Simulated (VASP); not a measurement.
# Te2W in VASP: single point with PBEsol

Aim: the single point of Te2W with PBEsol.

Program: VASP 6.6.1. These are calculated values, not measurements. Logs are shortened: lines on timing, memory, paths and dates and some standing lists are left out, and cuts for length are marked.

## 1. The cell of the first run

The cell holds a slab with vacuum, 3 atoms: a = 3.492 Å, b = 3.492 Å, c = 24.300 Å, α = 90.00°, β = 90.00°, γ = 120.00°.

## 2. Single point, PBEsol

INCAR reads:

```
ALGO = Normal
DIPOL = 0.5 0.5 0.389
EDIFF = 1E-6
ENCUT = 400
GGA = PS
GGA_COMPAT = False
IDIPOL = 3
ISIF = 2
ISMEAR = 0
LASPH = True
LCHARG = False
LDIPOL = True
LREAL = False
LWAVE = False
NBANDS = 20
NELM = 120
NELMDL = -8
PREC = Accurate
SIGMA = 0.04
```

KPOINTS reads:

```
k-points
0
Gamma
  12 12 1
```

POSCAR reads:

```
Te2W
1.0
    3.4915253030      0.0000000000      0.0000000000
   -1.7457626515      3.0237496104      0.0000000000
    0.0000000000      0.0000000000     24.3000000000
Te W
2 1
Direct
    0.6666666667      0.3333333333      0.3148474382
    0.6666666667      0.3333333333      0.4638194303
    0.3333333333      0.6666666667      0.3892092243
```

Potentials or basis: VASP PAW PBE potentials, release 64 (Te, W_sv).

The run is started by

```sh
cat potpaw_PBE.64/Te/POTCAR potpaw_PBE.64/W_sv/POTCAR > POTCAR
mpirun -np 1 vasp_std > vasp.out
```

OUTCAR:

```text
EDIFF = 1E-6
   ENCUT = 400
   GGA = PS
   ISIF = 2
   ISMEAR = 0
   LASPH = True
   LREAL = False
   NELM = 120
   NELMDL = -8
   PREC = Accurate

 ion  position               nearest neighbor table
   1  0.667  0.333  0.315-   3 2.71   3 2.71   3 2.71   2 3.62
   2  0.667  0.333  0.464-   3 2.71   3 2.71   3 2.71   1 3.62
   3  0.333  0.667  0.389-   1 2.71   1 2.71   1 2.71   2 2.71   2 2.71   2 2.71

  LATTYP: Found a hexagonal cell.
 ALAT       =     3.4915253030
 C/A-ratio  =     6.9597089785

  Lattice vectors:

 A1 = (   3.4915253030,   0.0000000000,   0.0000000000)
 A2 = (  -1.7457626515,   3.0237496104,   0.0000000000)
 A3 = (   0.0000000000,   0.0000000000,  24.3000000000)

Analysis of symmetry for initial positions (statically):
=====================================================================
 Subroutine PRICEL returns:
 Original cell was already a primitive cell.

 Routine SETGRP: Setting up the symmetry group for a
 hexagonal supercell.

 Subroutine GETGRP returns: Found  6 space group operations
 (whereof  6 operations were pure point group operations)
 out of a pool of 24 trial point group operations.

The static configuration has the point symmetry C_3v.

Analysis of symmetry for dynamics (positions and initial velocities):
=====================================================================
 Subroutine PRICEL returns:
 Original cell was already a primitive cell.

 Routine SETGRP: Setting up the symmetry group for a
 hexagonal supercell.

 Subroutine GETGRP returns: Found  6 space group operations
 (whereof  6 operations were pure point group operations)
 out of a pool of 24 trial point group operations.

The dynamic configuration has the point symmetry C_3v.

 Subroutine INISYM returns: Found  6 space group operations
 (whereof  6 operations are pure point group operations),
 and found     1 'primitive' translations

----------------------------------------------------------------------------------------

                                     Primitive cell

  volume of cell :     256.5472

  direct lattice vectors                    reciprocal lattice vectors
     3.491525303  0.000000000  0.000000000     0.286407777  0.165357607  0.000000000
    -1.745762651  3.023749610  0.000000000     0.000000000  0.330715214  0.000000000
     0.000000000  0.000000000 24.300000000     0.000000000  0.000000000  0.041152263

  length of vectors
     3.491525303  3.491525303 24.300000000     0.330715214  0.330715214  0.041152263
[... 76 lines left out ...]
   NELM   =    120;   NELMIN=  2; NELMDL= -8     # of ELM steps
   EDIFF  = 0.1E-05   stopping-criterion for ELM
   LREAL  =      F    real-space projection
[... 7 lines left out ...]
   TEBEG  =    0.0;   TEEND  =   0.0 temperature during run
   PSTRESS=    0.0 pullay stress
   NELECT =      26.0000    total number of electrons
   NUPDOWN=      -1.0000    fix difference up-down
   EMIN   =  10.00;   EMAX   =-10.00  energy-range for DOS
   EFERMI =   0.00;   METHOD = LEGACY
   ISMEAR =     0;   SIGMA  =   0.04  broadening in eV -4-tet -1-fermi 0-gaus
   EFERMI_NEDOS =   21; number of points for ismear=-14 and -15
   IALGO  =     38    algorithm
   IMIX   =      4    mixing-type and parameters
     AMIX     =   0.40;   BMIX     =  1.00
     AMIX_MAG =   1.60;   BMIX_MAG =  1.00
  volume/ion in A,a.u.               =      85.52       577.09
  Fermi-wavevector in a.u.,A,eV,Ry     =   0.763268  1.442367  7.926448  0.582577
  Thomas-Fermi vector in A             =   1.862912
   LORBIT       =      0    0 simple, 1 ext, 2 COOP (PROOUT), +10 PAW based schemes
   GGA     = PS    functional components
   LHFCALC =     F    Hartree Fock is set to
   AEXX    =    0.0000 exact exchange contribution
   IVDW    =     0    specifies the selected vdW correction
   LEPSILON=     F    determine dielectric tensor
   LRPA    =     F    only Hartree local field effects (RPA)
 non-spin polarized calculation
 Gauss-broadening in eV      SIGMA  =   0.04
  energy-cutoff  :      400.00
  volume of cell :      256.55
 maximum number of plane-waves:      4688
 NGX is ok and might be reduce to    24
   NGX = 11   NGY = 11   NGZ = 79

 dipolmoment           0.000000      0.000000      0.000038 electrons x Angstroem

 number of electron      25.9999997 magnetization

 dipolmoment           0.000000      0.000000     -0.000449 electrons x Angstroem

 Free energy of the ion-electron system (eV)
  ---------------------------------------------------
  ext. energy  EPLUGINS =         0.00000000
  ---------------------------------------------------
  free energy    TOTEN  =       -21.03555256 eV

  energy without entropy =      -21.03555256  energy(sigma->0) =      -21.03555256

 E-fermi :  -0.8395     XC(G=0):  -3.5291

 val. band max:       -1.0939781266   @ k =   0.3333   0.3333   0.0000
 cond. band min:       0.1149258440   @ k =   0.3333   0.3333   0.0000
 fundamental gap:      1.2089039705
 Fermi energy:        -0.8395485592

 k-point     1 :       0.0000    0.0000    0.0000
  band No.  band energies     occupation
      1     -74.9155      2.00000
      2     -39.1637      2.00000
      3     -39.0825      2.00000
      4     -39.0825      2.00000
      5     -14.3386      2.00000
      6     -13.1245      2.00000
[... 426 lines left out ...]
     19       3.9652      0.00000
     20       6.0197      0.00000

------------------------ aborting loop because EDIFF is reached ----------------------------------------

 vacuum level on the upper side and lower side of the slab       (xc-potential included)        -0.011        -0.004

  FORCE on cell =-STRESS in cart. coord.  units (eV):
  Direction    XX          YY          ZZ          XY          YZ          ZX
  --------------------------------------------------------------------------------------
  -------------------------------------------------------------------------------------
  Total        0.1926365      0.1926365      0.2474179      0.0000000      0.0000000      0.0000000
  in kB        1.2030453      1.2030453      1.5451632      0.0000000      0.0000000      0.0000000
  external PRESSURE =       1.3170846 kB  Pullay stress =       0.0000000 kB

 VOLUME and BASIS-vectors are now :
 -----------------------------------------------------------------------------
  energy-cutoff  :      400.00
  volume of cell :      256.55
      direct lattice vectors                 reciprocal lattice vectors
     3.491525303  0.000000000  0.000000000     0.286407777  0.165357607  0.000000000
    -1.745762651  3.023749610  0.000000000     0.000000000  0.330715214  0.000000000
     0.000000000  0.000000000 24.300000000     0.000000000  0.000000000  0.041152263

 POSITION                                       TOTAL-FORCE (eV/Angst)
 -----------------------------------------------------------------------------------
      1.74576      1.00792      7.65079        -0.000000      0.000000     -0.110417
      1.74576      1.00792     11.27081        -0.000000     -0.000000      0.036808
     -0.00000      2.01583      9.45778         0.000000      0.000000      0.073608
 -----------------------------------------------------------------------------------
    total drift:                                0.000000     -0.000000      0.000083

  FREE ENERGIE OF THE ION-ELECTRON SYSTEM (eV)
  ---------------------------------------------------
  free  energy   TOTEN  =       -21.0355525604 eV

  energy  without entropy=      -21.0355525604  energy(sigma->0) =      -21.03555256

 vacuum level on the upper side and lower side of the slab         3.654         3.662
```

OSZICAR:

```text
N       E                     dE             d eps       ncg     rms          rms(c)
DAV:   1     0.138607292771E+03    0.13861E+03   -0.11570E+04   920   0.811E+02
DAV:   2    -0.104926895367E+02   -0.14910E+03   -0.14594E+03  1044   0.195E+02
DAV:   3    -0.215231960472E+02   -0.11031E+02   -0.10952E+02  1040   0.511E+01
[... 18 lines left out ...]
DAV:  22    -0.210355437938E+02   -0.19874E-04   -0.35929E-07   776   0.190E-03    0.138E-03
DAV:  23    -0.210355501246E+02   -0.63307E-05   -0.11326E-07   740   0.110E-03    0.108E-03
DAV:  24    -0.210355513947E+02   -0.12701E-05   -0.14603E-08   576   0.446E-04    0.740E-04
DAV:  25    -0.210355524292E+02   -0.10345E-05   -0.23900E-08   592   0.496E-04    0.201E-04
DAV:  26    -0.210355525604E+02   -0.13120E-06   -0.19971E-09   540   0.213E-04
   1 F= -.21035553E+02 E0= -.21035553E+02  d E =-.841455E-21
```

Wall time 1.7 min (1 thread of Intel Xeon 8481C, shared host); peak memory 0.3 GiB.

Results:

| Item | Value |
| --- | --- |
| Free energy | -21.0356 eV |
| Largest force | 0.110 eV/Å |
| Band gap on the k mesh | 1.21 eV |

Forces in eV/Å, atoms in the order of the input:
```
Te   0.000  0.000 -0.110
Te   0.000  0.000  0.037
W    0.000  0.000  0.074
```

Caveat: the PAW data sets were made with another functional, which shifts forces and pressure a little; spin-orbit coupling is left out, which moves the levels of the heavy elements.
